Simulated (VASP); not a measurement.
Input of a VASP 6.6.1 run:

File INCAR:

```
ALGO = Normal ; EDIFF = 1E-7
ENCUT = 520 ; GGA = PS
ISIF = 2 ; ISMEAR = -1
LASPH = T ; LCHARG = T
LELF = T ; LREAL = F
LVHAR = T ; LWAVE = F
NBANDS = 51 ; NELM = 100
PREC = Accurate ; SIGMA = 0.02
```

KPOINTS

```
k-points
0
Gamma
  6 6 4
```

POSCAR

```
BaSrTi2O6
1.0
    3.9313896617      0.0000000000      0.0000000000
    0.0000000000      3.9313896617      0.0000000000
    0.0000000000      0.0000000000      7.8585839652
Sr Ti O Ba
1 2 6 1
Direct
    0.0000000000      0.0000000000      0.0000000000
    0.5000000000      0.5000000000      0.2454945749
    0.5000000000      0.5000000000      0.7545054251
    0.0000000000      0.5000000000      0.2423593621
    0.5000000000      0.0000000000      0.2423593621
    0.5000000000      0.5000000000      0.0000000000
    0.0000000000      0.5000000000      0.7576406379
    0.5000000000      0.0000000000      0.7576406379
    0.5000000000      0.5000000000      0.5000000000
    0.0000000000      0.0000000000      0.5000000000
```

Potentials or basis: VASP PAW PBE potentials, release 64 (Sr_sv, Ti_sv, O, Ba_sv).

The run is started by

```sh
$ cat potpaw_PBE.64/Sr_sv/POTCAR potpaw_PBE.64/Ti_sv/POTCAR potpaw_PBE.64/O/POTCAR potpaw_PBE.64/Ba_sv/POTCAR > POTCAR
$ mpirun -np 1 vasp_std > vasp.out
```

Task: What does it give for the largest force?

Result: 0.043 eV/Å.

Task: Estimate the band gap on the k mesh.

Result: 1.78 eV (least direct gap 2.02 eV).

Task: Predict the pressure.

Result: 1.4 GPa.

Forces in eV/Å, atoms in the order of the input:
```
Sr   0.000  0.000  0.000
Ti   0.000  0.000 -0.013
Ti   0.000  0.000  0.013
O    0.000  0.000 -0.043
O    0.000  0.000 -0.043
O    0.000  0.000  0.000
O    0.000  0.000  0.043
O    0.000  0.000  0.043
O    0.000  0.000  0.000
Ba   0.000  0.000  0.000
```

Caveat: the PAW data sets were made with another functional, which shifts forces and pressure a little; spin-orbit coupling is left out, which moves the levels of the heavy elements. A k mesh can miss the band edges.

Cost: a run of the PBEsol single point behind this (10 atoms in its input) took 6 min on one MPI rank of Intel Xeon Platinum 8259CL (Skylake/Cascade Lake). The host was shared with other jobs, which can slow a run.
